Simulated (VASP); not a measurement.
Set up this calculation in VASP 6.6.1, as the native input.

```yaml
Task: single point
Functional: r2SCAN
Potentials_or_basis: VASP PAW PBE potentials, release 64 (Na_pv, Cl)
Cutoff: 550 eV
k_mesh: 6 × 6 × 4
Occupations: gaussian, width 0.02 eV
Spin: no spin polarisation
Dipole_correction: no
Further_INCAR_settings: ALGO = Normal; EDIFF = 1e-06; NBANDS = 22
```

NaCl:

```
Na Cl
1.0
     4.02764    0.00000    0.00000
     0.00000    4.02764    0.00000
     0.00000    0.00000    5.69594
Na Cl
2 2
Direct
  0.00000 0.00000 0.00000
  0.50000 0.50000 0.50000
  0.50000 0.50000 0.00000
  0.00000 0.00000 0.50000
```

The input as run:

POSCAR

```
NaCl
1.0
    4.0276379069      0.0000000000      0.0000000000
    0.0000000000      4.0276379069      0.0000000000
    0.0000000000      0.0000000000      5.6959401158
Na Cl
2 2
Direct
    0.0000000000      0.0000000000      0.0000000000
    0.5000000000      0.5000000000      0.5000000000
    0.5000000000      0.5000000000      0.0000000000
    0.0000000000      0.0000000000      0.5000000000
```

INCAR.step1

```
SYSTEM = NaCl
  PREC = Accurate
  ENCUT = 550
  ISMEAR = 0
  SIGMA = 0.02
  LREAL = .FALSE.
  LASPH = .TRUE.
  NELM = 120
  NBANDS = 22
  GGA = PE
  ALGO = Normal
  EDIFF = 1E-5
  LWAVE = .TRUE.
  LCHARG = .FALSE.
  GGA_COMPAT = .FALSE.
```

INCAR.step2

```
SYSTEM = NaCl
  PREC = Accurate
  ENCUT = 550
  EDIFF = 1E-6
  ISMEAR = 0
  SIGMA = 0.02
  LREAL = .FALSE.
  LASPH = .TRUE.
  NELM = 120
  ALGO = Normal
  ISIF = 2
  LWAVE = .FALSE.
  LCHARG = .TRUE.
  METAGGA = R2SCAN
  LMIXTAU = .TRUE.
  LELF = .TRUE.
  LVHAR = .TRUE.
  NBANDS = 22
  ISTART = 1
  GGA_COMPAT = .FALSE.
```

KPOINTS

```
regular mesh
0
G
  6 6 4
  0 0 0
```

Potentials or basis: VASP PAW PBE potentials, release 64 (Na_pv, Cl).

The run is started by

```console
$ cat potpaw_PBE.64/Na_pv/POTCAR potpaw_PBE.64/Cl/POTCAR > POTCAR
$ cp INCAR.step1 INCAR
$ mpirun -np 1 vasp_std > vasp.out
$ cp INCAR.step2 INCAR
$ mpirun -np 1 vasp_std > vasp.out
```

Results of the run:

* Pressure: -1.3 GPa
* Band gap on the k mesh: 5.80 eV

Caveat: the PAW data sets were made with another functional, which shifts forces and pressure a little.

It took 2.9 min on 1 thread of Intel Xeon 8481C, on a shared host, peak memory 0.24 GiB.
